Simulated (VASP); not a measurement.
# HfB3N (Pm-3m) in VASP: a series of runs, part 2 of 2

VASP 6.6.1. Earlier steps stand in the parts before.

### Step 3. Single point, PBE

File INCAR:

```
SYSTEM = HfB3N
ALGO = Normal ; EDIFF = 1E-6
ENCUT = 600 ; GGA = PE
GGA_COMPAT = .FALSE. ; ISIF = 2
ISMEAR = 0 ; LASPH = .TRUE.
LCHARG = .FALSE. ; LREAL = .FALSE.
LWAVE = .FALSE. ; NBANDS = 20
NELM = 120 ; PREC = Accurate
SIGMA = 0.1
```

File KPOINTS:

```
Automatic mesh
0
Gamma
  10 10 10
  0.5 0.5 0.5
```

File POSCAR:

```
HfB3N
1.0
    3.6149624316      0.0000000000      0.0000000000
    0.0000000000      3.6149624316      0.0000000000
    0.0000000000      0.0000000000      3.6149624316
Hf B N
1 3 1
Direct
    0.5000000000      0.5000000000      0.5000000000
    0.5000000000      0.0000000000      0.0000000000
    0.0000000000      0.5000000000      0.0000000000
    0.0000000000      0.0000000000      0.5000000000
    0.0000000000      0.0000000000      0.0000000000
```

Potentials or basis: VASP PAW PBE potentials, release 64 (Hf_pv, B, N).

On the command line:

```
$ cat potpaw_PBE.64/Hf_pv/POTCAR potpaw_PBE.64/B/POTCAR potpaw_PBE.64/N/POTCAR > POTCAR
$ mpirun -np 1 vasp_std > vasp.out
```

OUTCAR:

```text
SYSTEM = HfB3N
   EDIFF = 1E-6
   ENCUT = 600
   GGA = PE
   ISIF = 2
   ISMEAR = 0
   LASPH = .TRUE.
   LREAL = .FALSE.
   NELM = 120
   PREC = Accurate

 ion  position               nearest neighbor table
   1  0.500  0.500  0.500-   2 2.56   3 2.56   4 2.56   2 2.56   3 2.56   2 2.56   4 2.56   2 2.56
                             3 2.56   4 2.56   3 2.56   4 2.56
   2  0.500  0.000  0.000-   5 1.81   5 1.81   1 2.56   1 2.56   1 2.56   1 2.56
   3  0.000  0.500  0.000-   5 1.81   5 1.81   1 2.56   1 2.56   1 2.56   1 2.56
   4  0.000  0.000  0.500-   5 1.81   5 1.81   1 2.56   1 2.56   1 2.56   1 2.56
   5  0.000  0.000  0.000-   2 1.81   3 1.81   4 1.81   4 1.81   3 1.81   2 1.81

  LATTYP: Found a simple cubic cell.
 ALAT       =     3.6149624316

  Lattice vectors:

 A1 = (   3.6149624316,   0.0000000000,   0.0000000000)
 A2 = (   0.0000000000,   3.6149624316,   0.0000000000)
 A3 = (   0.0000000000,   0.0000000000,   3.6149624316)

Analysis of symmetry for initial positions (statically):
=====================================================================
 Subroutine PRICEL returns:
 Original cell was already a primitive cell.

 Routine SETGRP: Setting up the symmetry group for a
 simple cubic supercell.

 Subroutine GETGRP returns: Found 48 space group operations
 (whereof 48 operations were pure point group operations)
 out of a pool of 48 trial point group operations.

The static configuration has the point symmetry O_h .

Analysis of symmetry for dynamics (positions and initial velocities):
=====================================================================
 Subroutine PRICEL returns:
 Original cell was already a primitive cell.

 Routine SETGRP: Setting up the symmetry group for a
 simple cubic supercell.

 Subroutine GETGRP returns: Found 48 space group operations
 (whereof 48 operations were pure point group operations)
 out of a pool of 48 trial point group operations.

The dynamic configuration has the point symmetry O_h .

 Subroutine INISYM returns: Found 48 space group operations
 (whereof 48 operations are pure point group operations),
 and found     1 'primitive' translations

----------------------------------------------------------------------------------------

                                     Primitive cell

  volume of cell :      47.2402

  direct lattice vectors                    reciprocal lattice vectors
     3.614962432  0.000000000  0.000000000     0.276628048  0.000000000  0.000000000
     0.000000000  3.614962432  0.000000000     0.000000000  0.276628048  0.000000000
     0.000000000  0.000000000  3.614962432     0.000000000  0.000000000  0.276628048

  length of vectors
     3.614962432  3.614962432  3.614962432     0.276628048  0.276628048  0.276628048

  position of ions in fractional coordinates (direct lattice)
     0.500000000  0.500000000  0.500000000
     0.500000000  0.000000000  0.000000000
     0.000000000  0.500000000  0.000000000
     0.000000000  0.000000000  0.500000000
     0.000000000  0.000000000  0.000000000

  ion indices of the primitive-cell ions
   primitive index   ion index
                 1           1
                 2           2
[... 27 lines left out ...]

 Found     35 irreducible k-points:

 Following reciprocal coordinates:
            Coordinates               Weight
  0.050000  0.050000  0.050000      8.000000
  0.150000  0.050000  0.050000     24.000000
  0.250000  0.050000  0.050000     24.000000
  0.350000  0.050000  0.050000     24.000000
  0.450000  0.050000  0.050000     24.000000
  0.150000  0.150000  0.050000     24.000000
[... 16 lines left out ...]
  0.350000  0.350000  0.150000     24.000000
  0.450000  0.350000  0.150000     48.000000
 [... further k-points ...]
   k-points           NKPTS =     35   k-points in BZ     NKDIM =     35   number of bands    NBANDS=     20
   number of dos      NEDOS =    301   number of ions     NIONS =      5
   total plane-waves  NPLWV =  27000
   dimension x,y,z NGX =    30 NGY =   30 NGZ =   30
   dimension x,y,z NGXF=    60 NGYF=   60 NGZF=   60
   ions per type =               1   3   1
   NGX,Y,Z   is equivalent  to a cutoff of  13.80, 13.80, 13.80 a.u.
   NGXF,Y,Z  is equivalent  to a cutoff of  27.59, 27.59, 27.59 a.u.
 SYSTEM =  HfB3N
   PREC   = accura    normal or accurate (medium, high low for compatibility)
   ISTART =      0    job   : 0-new  1-cont  2-samecut
   ICHARG =      2    charge: 1-file 2-atom 10-const
   ISPIN  =      1    spin polarized calculation?
   LNONCOLLINEAR =      F non collinear calculations
   LSORBIT =      F    spin-orbit coupling
   LASPH  =      T    aspherical Exc in radial PAW
   ENCUT  =  600.0 eV  44.10 Ry    6.64 a.u.   7.22  7.22  7.22*2*pi/ulx,y,z
   NELM   =    120;   NELMIN=  2; NELMDL= -5     # of ELM steps
   EDIFF  = 0.1E-05   stopping-criterion for ELM
   LREAL  =      F    real-space projection
   EDIFFG = 0.1E-04   stopping-criterion for IOM
   NSW    =      0    number of steps for IOM
   IBRION =     -1    ionic relax: 0-MD 1-quasi-New 2-CG
   NFREE  =      0    steps in history (QN), initial steepest desc. (CG)
   ISIF   =      2    stress and relaxation
   ISYM   =      2    0-nonsym 1-usesym 2-fastsym
   POTIM  = 0.5000    time-step for ionic-motion
   TEBEG  =    0.0;   TEEND  =   0.0 temperature during run
   PSTRESS=    0.0 pullay stress
   NELECT =      24.0000    total number of electrons
   NUPDOWN=      -1.0000    fix difference up-down
   EMIN   =  10.00;   EMAX   =-10.00  energy-range for DOS
   EFERMI =   0.00;   METHOD = LEGACY
   ISMEAR =     0;   SIGMA  =   0.10  broadening in eV -4-tet -1-fermi 0-gaus
   EFERMI_NEDOS =   21; number of points for ismear=-14 and -15
   IALGO  =     38    algorithm
   IMIX   =      4    mixing-type and parameters
     AMIX     =   0.40;   BMIX     =  1.00
     AMIX_MAG =   1.60;   BMIX_MAG =  1.00
  volume/ion in A,a.u.               =       9.45        63.76
  Fermi-wavevector in a.u.,A,eV,Ry     =   1.306296  2.468541 23.217092  1.706408
  Thomas-Fermi vector in A             =   2.437107
   LORBIT       =      0    0 simple, 1 ext, 2 COOP (PROOUT), +10 PAW based schemes
   GGA     = PE    functional components
   LHFCALC =     F    Hartree Fock is set to
   AEXX    =    0.0000 exact exchange contribution
   IVDW    =     0    specifies the selected vdW correction
   LEPSILON=     F    determine dielectric tensor
   LRPA    =     F    only Hartree local field effects (RPA)
 non-spin polarized calculation
 Gauss-broadening in eV      SIGMA  =   0.10
  energy-cutoff  :      600.00
  volume of cell :       47.24
 maximum number of plane-waves:      1590
 NGX is ok and might be reduce to    30

 number of electron      24.0000000 magnetization

 Free energy of the ion-electron system (eV)
  ---------------------------------------------------
  ext. energy  EPLUGINS =         0.00000000
  ---------------------------------------------------
  free energy    TOTEN  =       -32.09376798 eV

  energy without entropy =      -32.07823311  energy(sigma->0) =      -32.08600054

 E-fermi :   6.8255     XC(G=0): -12.2382

 val. band max:        6.7995532971   @ k =   0.3500   0.2500   0.1500
 cond. band min:       6.8276273840   @ k =   0.4500   0.0500   0.0500
 fundamental gap:      0.0280740869
 Fermi energy:         6.8255257930

 k-point     1 :       0.0500    0.0500    0.0500
  band No.  band energies     occupation
      1     -23.2603      2.00000
      2     -23.2596      2.00000
      3     -23.2596      2.00000
      4     -11.4483      2.00000
      5      -1.4842      2.00000
      6      -1.1717      2.00000
[... 541 lines left out ...]
     19      13.9617      0.00000
     20      14.1590      0.00000

 [... further k-points ...]

------------------------ aborting loop because EDIFF is reached ----------------------------------------

  FORCE on cell =-STRESS in cart. coord.  units (eV):
  Direction    XX          YY          ZZ          XY          YZ          ZX
  --------------------------------------------------------------------------------------
  -------------------------------------------------------------------------------------
  Total       -0.1599909     -0.1599909     -0.1599909      0.0000000     -0.0000000      0.0000000
  in kB       -5.4261837     -5.4261837     -5.4261837      0.0000000     -0.0000000      0.0000000
  external PRESSURE =      -5.4261837 kB  Pullay stress =       0.0000000 kB

 VOLUME and BASIS-vectors are now :
 -----------------------------------------------------------------------------
  energy-cutoff  :      600.00
  volume of cell :       47.24
      direct lattice vectors                 reciprocal lattice vectors
     3.614962432  0.000000000  0.000000000     0.276628048  0.000000000  0.000000000
     0.000000000  3.614962432  0.000000000     0.000000000  0.276628048  0.000000000
     0.000000000  0.000000000  3.614962432     0.000000000  0.000000000  0.276628048

 POSITION                                       TOTAL-FORCE (eV/Angst)
 -----------------------------------------------------------------------------------
      1.80748      1.80748      1.80748         0.000000      0.000000      0.000000
      1.80748      0.00000      0.00000         0.000000      0.000000      0.000000
      0.00000      1.80748      0.00000         0.000000      0.000000      0.000000
      0.00000      0.00000      1.80748         0.000000      0.000000      0.000000
      0.00000      0.00000      0.00000         0.000000      0.000000      0.000000
 -----------------------------------------------------------------------------------
    total drift:                                0.000000      0.000000      0.000000

  FREE ENERGIE OF THE ION-ELECTRON SYSTEM (eV)
  ---------------------------------------------------
  free  energy   TOTEN  =       -32.0937679759 eV

  energy  without entropy=      -32.0782331087  energy(sigma->0) =      -32.08600054
```

Run time: 58 s. Hardware: 1 thread of Intel Xeon 8481C, shared host; peak memory 0.19 GiB.

Results:

* Free energy: -32.0938 eV
* Pressure: -0.5 GPa
* Band gap on the k mesh: zero (bands 12 and 13 overlap by 2.35 eV)

Caveat: spin-orbit coupling is left out, which moves the levels of the heavy elements.

The gap in the log of VASP goes by the Fermi energy; the results here count the filled bands.